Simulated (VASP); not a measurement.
The system is Mn2Hg5.

```
Mn Hg
1.0
     9.75770    0.00000    0.00000
     0.00000    9.75770    0.00000
     0.00000    0.00000    2.99800
Mn Hg
4 10
Direct
  0.18000 0.68000 0.50000
  0.32000 0.18000 0.50000
  0.82000 0.32000 0.50000
  0.68000 0.82000 0.50000
  0.06300 0.20400 0.00000
  0.79600 0.06300 0.00000
  0.93700 0.79600 0.00000
  0.20400 0.93700 0.00000
  0.56300 0.29600 0.00000
  0.29600 0.43700 0.00000
  0.43700 0.70400 0.00000
  0.70400 0.56300 0.00000
  0.00000 0.50000 0.00000
  0.50000 0.00000 0.00000
```

Base run:

* Program: VASP 6.6.1
* Functional: PBE
* Potentials or basis: VASP PAW PBE potentials, release 64 (Mn_pv, Hg)
* Cutoff: 520 eV
* k mesh: 3 × 3 × 10
* Occupations: fermi-dirac, width 0.05 eV
* Spin: collinear spin, ferromagnetic start
* Starting moments: [4.5, 4.5, 4.5, 4.5, 0.0, 0.0, 0.0, 0.0, 0.0, 0.0, 0.0, 0.0, 0.0, 0.0] μB

Its results: pressure 3.5 GPa; largest force 0.070 eV/Å.

After a change of settings the same cell gave: pressure -4.9 GPa; largest force 0.358 eV/Å. Which change was it?
A. spin from collinear spin, ferromagnetic start to no spin polarisation; further incar settings from ALGO = Normal; EDIFF = 1e-06; NBANDS = 103 to ALGO = Normal; EDIFF = 1e-06; NBANDS = 99
B. spin from collinear spin, ferromagnetic start to collinear spin, antiferromagnetic start; moments at the start from [4.5, 4.5, 4.5, 4.5, 0.0, 0.0, 0.0, 0.0, to [4.5, -4.5, 4.5, -4.5, 0.0, 0.0, 0.0, 0.
C. functional from PBE to r2SCAN; further incar settings from ALGO = Normal; EDIFF = 1e-06; NBANDS = 103 to ALGO = Normal; EDIFF = 1e-07; NBANDS = 103

A.

Caveats: the cell stands under pressure (at least some runs); the stress differs along the axes, from -9 to -3 GPa (at least some runs).

Wall-clock times with 14 atoms in the input: PBE single point (3 runs), 6.1 to 8.5 min each on one MPI rank, plus one NVIDIA H100 GPU for 2 of the runs; r2SCAN single point, 20 min on one NVIDIA H100 GPU, with one MPI rank. They ran on one MPI rank of AMD EPYC 7R13 (Zen 3) or Intel Xeon (Emerald Rapids), plus one NVIDIA H100 GPU for 3 of the runs. Launch command: `mpirun -np 1 vasp_std > vasp.out`. This isn't a like-for-like benchmark. The hosts and some GPUs were shared with other jobs.
